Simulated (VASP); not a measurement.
# Ho2O (I4_122) in VASP: relaxation of cell and atoms with PBE

Aim: the relaxation of cell and atoms of Ho2O with PBE.

All numbers are computed with VASP 6.6.1; they aren't measurements. Logs are shortened: lines on timing, memory, paths and dates and some standing lists are left out, and cuts for length are marked.

## Step 1: The cell of the first run

The structure is tetragonal, space group I4_122 (No. 98). The conventional cell has a = 7.510 Å, b = 7.510 Å, c = 4.415 Å, α = 90.00°, β = 90.00°, γ = 90.00°. Within 3.0 Å of Ho (site symmetry 2) lie 2 Ho at 2.28 Å and 2 O at 2.55 Å. O (site symmetry 222) has 8 Ho at 2.55 to 3.37 Å within 3.4 Å.

The cell was generated, and may not be a known phase.

## Step 2: Relaxation of cell and atoms, PBE

Contents of INCAR:

```
PREC = Accurate
ENCUT = 600
EDIFF = 1E-7
ISMEAR = 0
SIGMA = 0.2
LREAL = F
LASPH = T
NELM = 200
ALGO = Normal
ISIF = 3
LWAVE = F
LCHARG = F
GGA = PE
IBRION = 2
NSW = 36
EDIFFG = -0.08
GGA_COMPAT = F
NELMIN = 4
LMAXMIX = 6
```

Contents of KPOINTS:

```
regular mesh
0
Gamma
  4 4 4
```

Contents of POSCAR:

```
Ho2O
1.0
   -3.7547884300      3.7547884300      2.2074519600
    3.7547884300     -3.7547884300      2.2074519600
    3.7547884300      3.7547884300     -2.2074519600
Ho O
4 2
Direct
    0.3750000000      0.5632931000      0.6882931000
    0.3132931000      0.1250000000      0.6882931000
    0.8750000000      0.6867069000      0.3117069000
    0.4367069000      0.6250000000      0.3117069000
    0.7500000000      0.2500000000      0.5000000000
    0.0000000000      0.0000000000      0.0000000000
```

Potentials or basis: VASP PAW PBE potentials, release 64 (Ho_3, O), 4f in core.

Command:

```
$ cat potpaw_PBE.64/Ho_3/POTCAR potpaw_PBE.64/O/POTCAR > POTCAR
$ mpirun -np 1 vasp_std > vasp.out
```

OUTCAR:

```text
PREC = Accurate
   ENCUT = 600
   EDIFF = 1E-7
   ISMEAR = 0
   LREAL = F
   LASPH = T
   NELM = 200
   ISIF = 3
   GGA = PE
   IBRION = 2
   NSW = 36
   EDIFFG = -0.08
   NELMIN = 4

 ion  position               nearest neighbor table
   1  0.375  0.563  0.688-   4 2.28   2 2.28   6 2.55   5 2.55   4 3.49   2 3.49   3 3.59   3 3.59

   2  0.313  0.125  0.688-   3 2.28   1 2.28   5 2.55   6 2.55   3 3.49   1 3.49   4 3.59   4 3.59

   3  0.875  0.687  0.312-   2 2.28   4 2.28   5 2.55   6 2.55   4 3.49   2 3.49   1 3.59   1 3.59

   4  0.437  0.625  0.312-   1 2.28   3 2.28   5 2.55   6 2.55   1 3.49   3 3.49   2 3.59   2 3.59

   5  0.750  0.250  0.500-   1 2.55   2 2.55   3 2.55   4 2.55
   6  0.000  0.000  0.000-   4 2.55   2 2.55   3 2.55   1 2.55

  LATTYP: Found a body centered tetragonal cell.
 ALAT       =     7.5095768600
 C/A-ratio  =     0.5879031538

  Lattice vectors:

 A1 = (  -3.7547884300,   3.7547884300,   2.2074519600)
 A2 = (   3.7547884300,  -3.7547884300,   2.2074519600)
 A3 = (   3.7547884300,   3.7547884300,  -2.2074519600)

Analysis of symmetry for initial positions (statically):
=====================================================================
 Subroutine PRICEL returns:
 Original cell was already a primitive cell.

 Routine SETGRP: Setting up the symmetry group for a
 body centered tetragonal supercell.

 Subroutine GETGRP returns: Found  8 space group operations
 (whereof  4 operations were pure point group operations)
 out of a pool of 16 trial point group operations.

The static configuration has the point symmetry D_2 .
 The point group associated with its full space group is D_4 .

Analysis of symmetry for dynamics (positions and initial velocities):
=====================================================================
 Subroutine PRICEL returns:
 Original cell was already a primitive cell.

 Routine SETGRP: Setting up the symmetry group for a
 body centered tetragonal supercell.

 Subroutine GETGRP returns: Found  8 space group operations
 (whereof  4 operations were pure point group operations)
 out of a pool of 16 trial point group operations.

The dynamic configuration has the point symmetry D_2 .
 The point group associated with its full space group is D_4 .

 Subroutine INISYM returns: Found  8 space group operations
 (whereof  4 operations are pure point group operations),
 and found     1 'primitive' translations

----------------------------------------------------------------------------------------

                                     Primitive cell

  volume of cell :     124.4865

  direct lattice vectors                    reciprocal lattice vectors
    -3.754788430  3.754788430  2.207451960     0.000000000  0.133163295  0.226505496
     3.754788430 -3.754788430  2.207451960     0.133163295  0.000000000  0.226505496
     3.754788430  3.754788430 -2.207451960     0.133163295  0.133163295  0.000000000

  length of vectors
     5.750627484  5.750627484  5.750627484     0.262749315  0.262749315  0.188321338

  position of ions in fractional coordinates (direct lattice)
     0.375000000  0.563293100  0.688293100
     0.313293100  0.125000000  0.688293100
     0.875000000  0.686706900  0.311706900
     0.436706900  0.625000000  0.311706900
     0.750000000  0.250000000  0.500000000
     0.000000000  0.000000000  0.000000000

  ion indices of the primitive-cell ions
   primitive index   ion index
                 1           1
                 2           2
                 3           3
                 4           4
                 5           5
                 6           6

----------------------------------------------------------------------------------------

 KPOINTS: regular mesh

Automatic generation of k-mesh.
 Grid dimensions read from file:
 generate k-points for:    4    4    4

 Generating k-lattice:

  Cartesian coordinates                     Fractional coordinates (reciprocal lattice)
     0.000000000  0.033290824  0.056626374     0.250000000  0.000000000  0.000000000
     0.033290824  0.000000000  0.056626374     0.000000000  0.250000000  0.000000000
     0.033290824  0.033290824  0.000000000     0.000000000  0.000000000  0.250000000

  Length of vectors
     0.065687329  0.065687329  0.047080335

  Shift w.r.t. Gamma in fractional coordinates (k-lattice)
     0.000000000  0.000000000  0.000000000

 Subroutine IBZKPT returns following result:
 ===========================================

 Found     13 irreducible k-points:

 Following reciprocal coordinates:
            Coordinates               Weight
  0.000000  0.000000  0.000000      1.000000
  0.250000 -0.000000  0.000000      8.000000
  0.500000 -0.000000  0.000000      4.000000
  0.250000  0.250000  0.000000      8.000000
  0.500000  0.250000  0.000000     16.000000
 -0.250000  0.250000  0.000000      4.000000
  0.500000  0.500000  0.000000      2.000000
  0.250000  0.250000  0.250000      2.000000
 -0.250000  0.250000  0.250000      4.000000
  0.500000  0.500000  0.250000      4.000000
 -0.250000  0.500000  0.250000      8.000000
 -0.250000 -0.250000  0.250000      2.000000
  0.500000  0.500000  0.500000      1.000000
   k-points           NKPTS =     13   k-points in BZ     NKDIM =     13   number of bands    NBANDS=     28
   number of dos      NEDOS =    301   number of ions     NIONS =      6
   total plane-waves  NPLWV = 110592
   dimension x,y,z NGX =    48 NGY =   48 NGZ =   48
   dimension x,y,z NGXF=    96 NGYF=   96 NGZF=   96
   ions per type =               4   2
   NGX,Y,Z   is equivalent  to a cutoff of  13.88, 13.88, 13.88 a.u.
   NGXF,Y,Z  is equivalent  to a cutoff of  27.75, 27.75, 27.75 a.u.
 SYSTEM =  unknown system
   PREC   = accura    normal or accurate (medium, high low for compatibility)
   ISTART =      0    job   : 0-new  1-cont  2-samecut
   ICHARG =      2    charge: 1-file 2-atom 10-const
   ISPIN  =      1    spin polarized calculation?
   LNONCOLLINEAR =      F non collinear calculations
   LSORBIT =      F    spin-orbit coupling
   LASPH  =      T    aspherical Exc in radial PAW
   ENCUT  =  600.0 eV  44.10 Ry    6.64 a.u.  11.49 11.49 11.49*2*pi/ulx,y,z
   NELM   =    200;   NELMIN=  4; NELMDL= -5     # of ELM steps
   EDIFF  = 0.1E-06   stopping-criterion for ELM
   LREAL  =      F    real-space projection
   EDIFFG = -.8E-01   stopping-criterion for IOM
   NSW    =     36    number of steps for IOM
   IBRION =      2    ionic relax: 0-MD 1-quasi-New 2-CG
   NFREE  =      1    steps in history (QN), initial steepest desc. (CG)
   ISIF   =      3    stress and relaxation
   ISYM   =      2    0-nonsym 1-usesym 2-fastsym
   POTIM  = 0.5000    time-step for ionic-motion
   TEBEG  =    0.0;   TEEND  =   0.0 temperature during run
   PSTRESS=    0.0 pullay stress
   NELECT =      48.0000    total number of electrons
   NUPDOWN=      -1.0000    fix difference up-down
   EMIN   =  10.00;   EMAX   =-10.00  energy-range for DOS
   EFERMI =   0.00;   METHOD = LEGACY
   ISMEAR =     0;   SIGMA  =   0.20  broadening in eV -4-tet -1-fermi 0-gaus
   EFERMI_NEDOS =   21; number of points for ismear=-14 and -15
   IALGO  =     38    algorithm
   IMIX   =      4    mixing-type and parameters
     AMIX     =   0.40;   BMIX     =  1.00
     AMIX_MAG =   1.60;   BMIX_MAG =  1.00
  volume/ion in A,a.u.               =      20.75       140.01
  Fermi-wavevector in a.u.,A,eV,Ry     =   1.191556  2.251715 19.317634  1.419806
  Thomas-Fermi vector in A             =   2.327615
   LORBIT       =      0    0 simple, 1 ext, 2 COOP (PROOUT), +10 PAW based schemes
   GGA     = PE    functional components
   LHFCALC =     F    Hartree Fock is set to
   AEXX    =    0.0000 exact exchange contribution
   IVDW    =     0    specifies the selected vdW correction
   LEPSILON=     F    determine dielectric tensor
   LRPA    =     F    only Hartree local field effects (RPA)
 conjugate gradient relaxation of ions
 non-spin polarized calculation
 Gauss-broadening in eV      SIGMA  =   0.20
  energy-cutoff  :      600.00
  volume of cell :      124.49
 maximum number of plane-waves:      4184
 NGX is ok and might be reduce to    48
   NGX = 23   NGY = 23   NGZ = 23

--------------------------------------- Ionic step        1  -------------------------------------------

 number of electron      48.0000003 magnetization

 Free energy of the ion-electron system (eV)
  ---------------------------------------------------
  ext. energy  EPLUGINS =         0.00000000
  ---------------------------------------------------
  free energy    TOTEN  =       -24.55916785 eV

  energy without entropy =      -24.48296941  energy(sigma->0) =      -24.52106863

------------------------ aborting loop because EDIFF is reached ----------------------------------------

  FORCE on cell =-STRESS in cart. coord.  units (eV):
  Direction    XX          YY          ZZ          XY          YZ          ZX
  --------------------------------------------------------------------------------------
  -------------------------------------------------------------------------------------
  Total       18.5445163     18.5445163     -3.1745377     -0.0000000      0.0000000      0.0000000
  in kB      238.6733333    238.6733333    -40.8572265     -0.0000000      0.0000000      0.0000000
  external PRESSURE =     145.4964800 kB  Pullay stress =       0.0000000 kB
[... 67 lines left out ...]
--------------------------------------- Ionic step        3  -------------------------------------------

 number of electron      48.0000001 magnetization

 E-fermi :   2.7902     XC(G=0):  -9.4627

 val. band max:        2.7689978174   @ k =  -0.2500   0.2500   0.0000
 cond. band min:       2.8011110281   @ k =   0.5000   0.2500   0.0000
 fundamental gap:      0.0321132108
 Fermi energy:         2.7901866796

 k-point     1 :       0.0000    0.0000    0.0000
  band No.  band energies     occupation
      1     -22.3310      2.00000
      2     -22.1631      2.00000
      3     -22.1517      2.00000
      4     -22.1517      2.00000
      5     -21.8384      2.00000
      6     -21.7418      2.00000
[... 425 lines left out ...]
  FREE ENERGIE OF THE ION-ELECTRON SYSTEM (eV)
  ---------------------------------------------------
  free  energy   TOTEN  =       -32.3585066800 eV

  energy  without entropy=      -32.2233145775  energy(sigma->0) =      -32.29091063

[... ionic steps 4 to 12 ...]

--------------------------------------- Ionic step       13  -------------------------------------------

 number of electron      48.0000013 magnetization

------------------------ aborting loop because EDIFF is reached ----------------------------------------
[... 75 lines left out ...]
--------------------------------------- Ionic step       15  -------------------------------------------

 number of electron      48.0000003 magnetization

 Free energy of the ion-electron system (eV)
  ---------------------------------------------------
  ext. energy  EPLUGINS =         0.00000000
  ---------------------------------------------------
  free energy    TOTEN  =       -35.31279630 eV

  energy without entropy =      -35.19916489  energy(sigma->0) =      -35.25598059

 E-fermi :   4.8418     XC(G=0): -10.9847

 val. band max:        4.8063816085   @ k =   0.5000   0.5000   0.2500
 cond. band min:       4.8631800742   @ k =  -0.2500  -0.2500   0.2500
 fundamental gap:      0.0567984657
 Fermi energy:         4.8418259936

 k-point     1 :       0.0000    0.0000    0.0000
  band No.  band energies     occupation
      1     -20.4825      2.00000
      2     -19.8412      2.00000
      3     -19.8412      2.00000
      4     -19.8382      2.00000
      5     -18.9312      2.00000
      6     -18.9188      2.00000
[... 425 lines left out ...]
  FREE ENERGIE OF THE ION-ELECTRON SYSTEM (eV)
  ---------------------------------------------------
  free  energy   TOTEN  =       -35.3127962991 eV

  energy  without entropy=      -35.1991648906  energy(sigma->0) =      -35.25598059

 reached required accuracy - stopping structural energy minimisation
```

Wall time 25 min (1 thread of Intel Xeon Platinum 8259CL at 2.50GHz (Skylake/Cascade Lake), shared host); peak memory 0.38 GiB.

Results:

```
Free energy                           : -35.3128 eV
Relaxed volume                        : 18.63 Å³/atom
Relaxed cell                          : a = 6.267 Å, b = 6.267 Å, c = 6.267 Å, α = 93.33°, β = 93.33°, γ = 152.10°
Space group after relaxing (to 0.1 Å) : I4_1/amd (No. 141)
Energy gained by relaxing             : 1792.3 meV/atom
Ionic steps                           : 15
Pressure after relaxing               : -0.1 GPa
Largest force after relaxing          : 0.004 eV/Å
Band gap on the k mesh                : zero (bands 24 and 25 overlap by 0.73 eV)
```

Forces on the atoms (eV/Å):
```
Ho   0.004  0.000  0.000
Ho   0.000  0.004  0.000
Ho  -0.004  0.000  0.000
Ho   0.000 -0.004  0.000
O    0.000  0.000  0.000
O    0.000  0.000  0.000
```

Stress tensor (GPa, compression positive):
```
-0.04  0.00  0.00
 0.00 -0.04  0.00
 0.00  0.00 -0.14
```

The path:
```tsv
step	energy change (eV)	largest force (eV/Å)	pressure (GPa)	volume (Å³)
1	0.0000	9.4435	14.55	124.49
2	-7.7300	0.0901	-9.57	160.18
3	-7.7993	0.8570	-8.27	154.11
4	-9.3473	0.1027	-3.17	129.57
5	-9.6555	0.2334	0.61	119.47
6	-9.4196	1.2898	14.52	100.47
7	-9.7196	0.3707	2.62	115.28
8	-10.4379	0.4858	0.61	113.98
9	-10.6572	0.5034	-0.01	112.83
10	-10.3198	0.6483	1.50	109.50
11	-10.6969	0.5210	-0.10	112.29
12	-10.7037	0.5384	0.03	111.93
13	-10.7034	0.5328	-0.08	112.03
14	-10.7493	0.1550	-0.10	111.85
15	-10.7536	0.0037	-0.07	111.77
```

Final structure:
```xyz
6
Lattice="-4.3004 4.3004 1.5109 4.3004 -4.3004 1.5109 4.3004 4.3004 -1.5109" Properties=species:S:1:pos:R:3 pbc="T T T"
Ho    4.3002    2.1502    0.3777
Ho    2.1502    4.3002   -0.3777
Ho    0.0003    2.1502    1.8886
Ho    2.1502    0.0003    1.1331
O     0.0000    4.3004    0.7554
O     0.0000    0.0000    0.0000
```

Levels at points of the mesh, in eV from the Fermi level:
| k point | band 22 | band 23 | band 24 | band 25 | band 26 | band 27 |
| --- | --- | --- | --- | --- | --- | --- |
| (0.00, 0.00, 0.00) | -0.96 | -0.65 | -0.65 | -0.50 | -0.41 | 0.28 |
| (0.50, 0.00, 0.00) | -1.41 | -0.54 | -0.24 | 1.04 | 1.19 | 1.51 |
| (0.50, 0.50, 0.00) | -2.54 | -0.36 | -0.36 | -0.24 | -0.24 | 0.27 |
| (0.50, 0.50, 0.50) | -1.94 | -1.15 | -1.15 | 0.07 | 0.07 | 1.08 |

Caveat: the k points lie up to 0.55 Å⁻¹ apart in the final cell, too coarse for converged energies and pressures of a metal; the highest band is partly filled, so the run has too few bands; spin-orbit coupling is left out, which moves the levels of the heavy elements; the 4f electrons are frozen in the core, so they carry no moment and show no levels; the run has no spin polarisation.

The gap in the log of VASP goes by the Fermi energy; the results here count the filled bands.